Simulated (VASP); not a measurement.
# K2NaCrF6 (Fm-3m) in VASP: further runs, part 2 of 2

VASP 6.6.1. Earlier steps stand in the parts before.

## 3. Single point, LDA

Input file INCAR:

```
SYSTEM = K2NaCrF6
PREC = Accurate
ENCUT = 520
EDIFF = 1E-7
ISMEAR = 1
SIGMA = 0.1128
LREAL = .False.
LASPH = .True.
NELM = 100
ALGO = Normal
ISIF = 2
LWAVE = .False.
LCHARG = .False.
GGA = CA
NBANDS = 50
```

Input file KPOINTS:

```
regular mesh
0
Gamma
  4 4 4
  0 0 0
```

Input file POSCAR:

```
K2NaCrF6
1.0
    0.0000000000      4.1871494700      4.1871494700
    4.1871494700      0.0000000000      4.1871494700
    4.1871494700      4.1871494700      0.0000000000
Cr F K Na
1 6 2 1
Direct
    0.0000000000      0.0000000000      0.0000000000
    0.7707000000      0.2293000000      0.2293000000
    0.2293000000      0.7707000000      0.2293000000
    0.2293000000      0.7707000000      0.7707000000
    0.7707000000      0.2293000000      0.7707000000
    0.2293000000      0.2293000000      0.7707000000
    0.7707000000      0.7707000000      0.2293000000
    0.2500000000      0.2500000000      0.2500000000
    0.7500000000      0.7500000000      0.7500000000
    0.5000000000      0.5000000000      0.5000000000
```

Potentials or basis: VASP PAW LDA potentials, release 64 (Cr_pv, F, K_sv, Na_pv).

The run is started by

```sh
> cat potpaw_LDA.64/Cr_pv/POTCAR potpaw_LDA.64/F/POTCAR potpaw_LDA.64/K_sv/POTCAR potpaw_LDA.64/Na_pv/POTCAR > POTCAR
> mpirun -np 1 vasp_std > vasp.out
```

OUTCAR:

```text
SYSTEM = K2NaCrF6
   PREC = Accurate
   ENCUT = 520
   EDIFF = 1E-7
   ISMEAR = 1
   LREAL = .False.
   LASPH = .True.
   NELM = 100
   ISIF = 2
   GGA = CA

 ion  position               nearest neighbor table
   1  0.000  0.000  0.000-   2 1.92   3 1.92   4 1.92   5 1.92   6 1.92   7 1.92
   2  0.771  0.229  0.229-   1 1.92  10 2.27
   3  0.229  0.771  0.229-   1 1.92  10 2.27
   4  0.229  0.771  0.771-   1 1.92  10 2.27
   5  0.771  0.229  0.771-   1 1.92  10 2.27
   6  0.229  0.229  0.771-   1 1.92  10 2.27
   7  0.771  0.771  0.229-   1 1.92  10 2.27
   8  0.250  0.250  0.250-
   9  0.750  0.750  0.750-
  10  0.500  0.500  0.500-   2 2.27   3 2.27   4 2.27   5 2.27   6 2.27   7 2.27

  LATTYP: Found a face centered cubic cell.
 ALAT       =     8.3742989400

  Lattice vectors:

 A1 = (   0.0000000000,   4.1871494700,   4.1871494700)
 A2 = (   4.1871494700,   0.0000000000,   4.1871494700)
 A3 = (   4.1871494700,   4.1871494700,   0.0000000000)

Analysis of symmetry for initial positions (statically):
[... 184 lines left out ...]
      3     -41.8183      2.00000
      4     -28.0058      2.00000
      5     -27.9748      2.00000
      6     -22.1187      2.00000
[... 413 lines left out ...]
     49       8.3909      0.00000
     50       8.3909      0.00000

------------------------ aborting loop because EDIFF is reached ----------------------------------------

  FORCE on cell =-STRESS in cart. coord.  units (eV):
  Direction    XX          YY          ZZ          XY          YZ          ZX
  --------------------------------------------------------------------------------------
  -------------------------------------------------------------------------------------
  Total       -6.1247991     -6.1247991     -6.1247991     -0.0000000     -0.0000000      0.0000000
  in kB      -66.8370145    -66.8370145    -66.8370145     -0.0000000     -0.0000000      0.0000000
  external PRESSURE =     -66.8370145 kB  Pullay stress =       0.0000000 kB

 VOLUME and BASIS-vectors are now :
 -----------------------------------------------------------------------------
  energy-cutoff  :      520.00
  volume of cell :      146.82
      direct lattice vectors                 reciprocal lattice vectors
     0.000000000  4.187149470  4.187149470    -0.119412981  0.119412981  0.119412981
     4.187149470  0.000000000  4.187149470     0.119412981 -0.119412981  0.119412981
     4.187149470  4.187149470  0.000000000     0.119412981  0.119412981 -0.119412981

 POSITION                                       TOTAL-FORCE (eV/Angst)
 -----------------------------------------------------------------------------------
      0.00000      0.00000      0.00000         0.000000      0.000000     -0.000000
      1.92023      4.18715      4.18715        -0.355465      0.000000     -0.000000
      4.18715      1.92023      4.18715         0.000000     -0.355465     -0.000000
      6.45407      4.18715      4.18715         0.355465      0.000000     -0.000000
      4.18715      6.45407      4.18715         0.000000      0.355465     -0.000000
      4.18715      4.18715      1.92023         0.000000      0.000000     -0.355465
      4.18715      4.18715      6.45407         0.000000      0.000000      0.355465
      2.09357      2.09357      2.09357        -0.000000      0.000000     -0.000000
      6.28072      6.28072      6.28072         0.000000      0.000000     -0.000000
      4.18715      4.18715      4.18715         0.000000      0.000000     -0.000000
 -----------------------------------------------------------------------------------
    total drift:                                0.000000      0.000000      0.000000

  FREE ENERGIE OF THE ION-ELECTRON SYSTEM (eV)
  ---------------------------------------------------
  free  energy   TOTEN  =       -54.7175313973 eV

  energy  without entropy=      -54.6442144381  energy(sigma->0) =      -54.69309241
```

stdout:

```text
POSCAR found type information on POSCAR CrF K Na
 POSCAR found :  4 types and      10 ions
 scaLAPACK will be used
 LDA part: xc-table for (Slater(with rela. corr.)+CA(PZ))
 , standard interpolation
 POSCAR, INCAR and KPOINTS ok, starting setup
 FFT: planning ... GRIDC
 FFT: planning ... GRID_SOFT
 FFT: planning ... GRID
 WAVECAR not read
 entering main loop
```

Wall time 2.4 min (1 thread of Intel Xeon 8259CL, shared host); peak memory 0.29 GiB.

What came out:

```yaml
Free_energy: -54.7175 eV
Pressure: -6.7 GPa
Largest_force: 0.355 eV/Å
Band_gap_on_the_k_mesh: zero (an odd number of electrons rules out a gap without spin polarisation)
```

Forces in eV/Å, atoms in the order of the input:
```
Cr   0.000  0.000  0.000
F   -0.355  0.000  0.000
F    0.000 -0.355  0.000
F    0.355  0.000  0.000
F    0.000  0.355  0.000
F    0.000  0.000 -0.355
F    0.000  0.000  0.355
K    0.000  0.000  0.000
K    0.000  0.000  0.000
Na   0.000  0.000  0.000
```

Caveat: the cell stands under tension; an odd number of electrons without spin polarisation forces a metal; a magnetic or distorted state may lie lower; the run has no spin polarisation; semilocal functionals often make such compounds metallic where correlation or magnetic order opens a gap, which also shifts bond lengths. Spin polarisation is off, so any magnetic state and its effect on volume and gap are missing.

## 4. Single point, LDA

Input file INCAR:

```
SYSTEM = K2NaCrF6
PREC = Accurate
ENCUT = 520
EDIFF = 1E-7
ISMEAR = -1
SIGMA = 0.1
LREAL = .FALSE.
LASPH = .TRUE.
NELM = 80
ALGO = Normal
ISIF = 2
LWAVE = .FALSE.
LCHARG = .FALSE.
NBANDS = 50
```

Input file KPOINTS:

```
regular mesh
0
G
  4 4 4
  0 0 0
```

POSCAR is that of step 3.

Potentials or basis: VASP PAW LDA potentials, release 64 (Cr_pv, F, K_sv, Na_pv).

The run is started by

```sh
> cat potpaw_LDA.64/Cr_pv/POTCAR potpaw_LDA.64/F/POTCAR potpaw_LDA.64/K_sv/POTCAR potpaw_LDA.64/Na_pv/POTCAR > POTCAR
> mpirun -np 1 vasp_std > vasp.out
```

OUTCAR:

```text
SYSTEM = K2NaCrF6
   PREC = Accurate
   ENCUT = 520
   EDIFF = 1E-7
   ISMEAR = -1
   LREAL = .FALSE.
   LASPH = .TRUE.
   NELM = 80
   ISIF = 2

 ion  position               nearest neighbor table
   1  0.000  0.000  0.000-   2 1.92   3 1.92   4 1.92   5 1.92   6 1.92   7 1.92
   2  0.771  0.229  0.229-   1 1.92  10 2.27
   3  0.229  0.771  0.229-   1 1.92  10 2.27
   4  0.229  0.771  0.771-   1 1.92  10 2.27
   5  0.771  0.229  0.771-   1 1.92  10 2.27
   6  0.229  0.229  0.771-   1 1.92  10 2.27
   7  0.771  0.771  0.229-   1 1.92  10 2.27
   8  0.250  0.250  0.250-
   9  0.750  0.750  0.750-
  10  0.500  0.500  0.500-   2 2.27   3 2.27   4 2.27   5 2.27   6 2.27   7 2.27

  LATTYP: Found a face centered cubic cell.
 ALAT       =     8.3742989400

  Lattice vectors:

 A1 = (   0.0000000000,   4.1871494700,   4.1871494700)
 A2 = (   4.1871494700,   0.0000000000,   4.1871494700)
 A3 = (   4.1871494700,   4.1871494700,   0.0000000000)

Analysis of symmetry for initial positions (statically):
[... 183 lines left out ...]
      3     -41.8208      2.00000
      4     -28.0070      2.00000
      5     -27.9760      2.00000
      6     -22.1133      2.00000
[... 413 lines left out ...]
     49       8.3916      0.00000
     50       8.3916      0.00000

------------------------ aborting loop because EDIFF is reached ----------------------------------------

  FORCE on cell =-STRESS in cart. coord.  units (eV):
  Direction    XX          YY          ZZ          XY          YZ          ZX
  --------------------------------------------------------------------------------------
  -------------------------------------------------------------------------------------
  Total       -6.0368134     -6.0368134     -6.0368134      0.0000000      0.0000000     -0.0000000
  in kB      -65.8768683    -65.8768683    -65.8768683      0.0000000      0.0000000     -0.0000000
  external PRESSURE =     -65.8768683 kB  Pullay stress =       0.0000000 kB

 VOLUME and BASIS-vectors are now :
 -----------------------------------------------------------------------------
  energy-cutoff  :      520.00
  volume of cell :      146.82
      direct lattice vectors                 reciprocal lattice vectors
     0.000000000  4.187149470  4.187149470    -0.119412981  0.119412981  0.119412981
     4.187149470  0.000000000  4.187149470     0.119412981 -0.119412981  0.119412981
     4.187149470  4.187149470  0.000000000     0.119412981  0.119412981 -0.119412981

 POSITION                                       TOTAL-FORCE (eV/Angst)
 -----------------------------------------------------------------------------------
      0.00000      0.00000      0.00000         0.000000      0.000000     -0.000000
      1.92023      4.18715      4.18715        -0.347513      0.000000     -0.000000
      4.18715      1.92023      4.18715         0.000000     -0.347513     -0.000000
      6.45407      4.18715      4.18715         0.347513      0.000000     -0.000000
      4.18715      6.45407      4.18715         0.000000      0.347513     -0.000000
      4.18715      4.18715      1.92023         0.000000      0.000000     -0.347513
      4.18715      4.18715      6.45407         0.000000      0.000000      0.347513
      2.09357      2.09357      2.09357        -0.000000      0.000000     -0.000000
      6.28072      6.28072      6.28072         0.000000      0.000000     -0.000000
      4.18715      4.18715      4.18715         0.000000      0.000000     -0.000000
 -----------------------------------------------------------------------------------
    total drift:                                0.000000      0.000000      0.000000

  FREE ENERGIE OF THE ION-ELECTRON SYSTEM (eV)
  ---------------------------------------------------
  free  energy   TOTEN  =       -55.0217494062 eV

  energy  without entropy=      -54.6143714307  energy(sigma->0) =      -54.81806042
```

It took 2.5 min on 1 thread of Intel Xeon 8259CL, shared host; peak memory 0.29 GiB.

What came out:

```
Free energy            : -55.0217 eV
Pressure               : -6.6 GPa
Largest force          : 0.348 eV/Å
Band gap on the k mesh : zero (an odd number of electrons rules out a gap without spin polarisation)
```

Forces on the atoms (eV/Å):
```
Cr   0.000  0.000  0.000
F   -0.348  0.000  0.000
F    0.000 -0.348  0.000
F    0.348  0.000  0.000
F    0.000  0.348  0.000
F    0.000  0.000 -0.348
F    0.000  0.000  0.348
K    0.000  0.000  0.000
K    0.000  0.000  0.000
Na   0.000  0.000  0.000
```

Levels at points of the mesh, in eV from the Fermi level:
```csv
k point,band 35,band 36,band 37,band 38,band 39,band 40,band 41,band 42,band 43,band 44
"(0.00, 0.00, 0.00)",-4.85,-4.48,-4.48,-4.48,-0.06,-0.06,-0.06,1.93,1.93,2.24
"(0.50, 0.00, 0.00)",-4.92,-4.71,-4.71,-4.63,-0.03,0.01,0.01,1.86,1.86,4.35
"(0.50, 0.50, 0.00)",-4.97,-4.91,-4.91,-4.49,-0.07,0.07,0.07,1.53,1.95,4.37
```

Caveat: the cell stands under tension; an odd number of electrons without spin polarisation forces a metal; a magnetic or distorted state may lie lower; the run has no spin polarisation; semilocal functionals often make such compounds metallic where correlation or magnetic order opens a gap, which also shifts bond lengths.
